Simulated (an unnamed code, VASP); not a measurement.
# Two plane-wave programs on TeAs2

The input INCAR:

```
SYSTEM = TeAs2
PREC = Accurate
ENCUT = 520
EDIFF = 1E-7
ISMEAR = 0
SIGMA = 0.1
LREAL = .FALSE.
LASPH = .TRUE.
NELM = 80
ALGO = Normal
ISIF = 2
LWAVE = .FALSE.
LCHARG = .TRUE.
GGA = PS
LELF = .TRUE.
LVHAR = .TRUE.
NBANDS = 25
```

KPOINTS

```
Automatic mesh
0
G
  8 8 8
  0 0 0
```

Contents of POSCAR:

```
TeAs2
1.0
   -3.5564540000      3.5564540000      2.9405160000
    3.5564540000     -3.5564540000      2.9405160000
    3.5564540000      3.5564540000     -2.9405160000
Te As
2 4
Direct
    0.3750000000      0.1250000000      0.7500000000
    0.0000000000      0.0000000000      0.0000000000
    0.3750000000      0.6250000000      0.2500000000
    0.7500000000      0.2500000000      0.5000000000
    0.3750000000      0.6250000000      0.7500000000
    0.8750000000      0.6250000000      0.2500000000
```

Input for the unnamed code:

```yaml
crystal:
  lattice:
    - [-3.556454, 3.556454, 2.940516]
    - [3.556454, -3.556454, 2.940516]
    - [3.556454, 3.556454, -2.940516]
  atoms:
    - { symbol: Te, position: [0.375, 0.125, 0.75] }
    - { symbol: Te, position: [0.0, 0.0, 0.0] }
    - { symbol: As, position: [0.375, 0.625, 0.25] }
    - { symbol: As, position: [0.75, 0.25, 0.5] }
    - { symbol: As, position: [0.375, 0.625, 0.75] }
    - { symbol: As, position: [0.875, 0.625, 0.25] }
basis:
  ecutwfc: 420
kpoints:
  mp_grid: { grid: [8, 8, 8] }
hamiltonian:
  xc: pbesol
scf:
  occupations: { method: gaussian, width: 0.1 }
  max_iter: 72
output:
  forces: true
  stress: true
  eigenvalues: true
```

Change from the starting cell: input fault: two atoms' positions swapped.

Alike in both runs: task single point; functional PBEsol; k mesh 8 × 8 × 8; occupations gaussian, width 0.1 eV; no spin polarisation.

|  | VASP | unnamed code |
| --- | --- | --- |
| version | VASP 6.6.1 | unnamed code |
| potentials or method | VASP PAW PBE potentials, release 64 (Te, As), cutoff 520 eV | scalar-relativistic, plane waves, PAW |
| valence electrons in the cell | 32 | 92 |

|  | VASP | unnamed code | unnamed code less VASP |
| --- | --- | --- | --- |
| gap on the k mesh at the Fermi level (eV) | none | none | - |
| pressure (GPa) | -2.9 | -3.0 | -0.11 |
| traceless stress, the component that is largest in VASP (GPa) | 1.96 | 1.99 | +0.021 |
| rms of the force components (eV/Å) | 0.517 | 0.514 | -0.0028 |

VASP's potentials were made for PBE, not for PBEsol. Atom by atom the forces differ by 0.003 eV/Å (rms over components). A gap of «none» marks a metal or a gap that the smearing closes. With one functional, cell and mesh, what is left measures potentials, basis and numerics. VASP's potentials hold 32 valence electrons a cell and the unnamed code's 92, so a difference there can come from the potentials and not from the codes.

Spin-orbit coupling is off throughout.

Run times:

|  | unnamed code | VASP |
| --- | --- | --- |
| wall time | 78 s | not given |
| run on | 1 thread | 1 core |
| processor | virtual AMD Turin (Zen 5) | Intel Xeon 6975P-C (Granite Rapids) |
| launch command | `dft run input.yaml --threads 1 --pin off --max-ram 2560MiB --backend cpu --events-out ev --progress --plain --runs-dir out` | `mpirun -np 1 vasp_std > vasp.out` |

Each run was timed once on a shared host, so it is rough. A run may also have computed things that aren't shown. The unnamed code was a development build. These times show the scale of the cost.
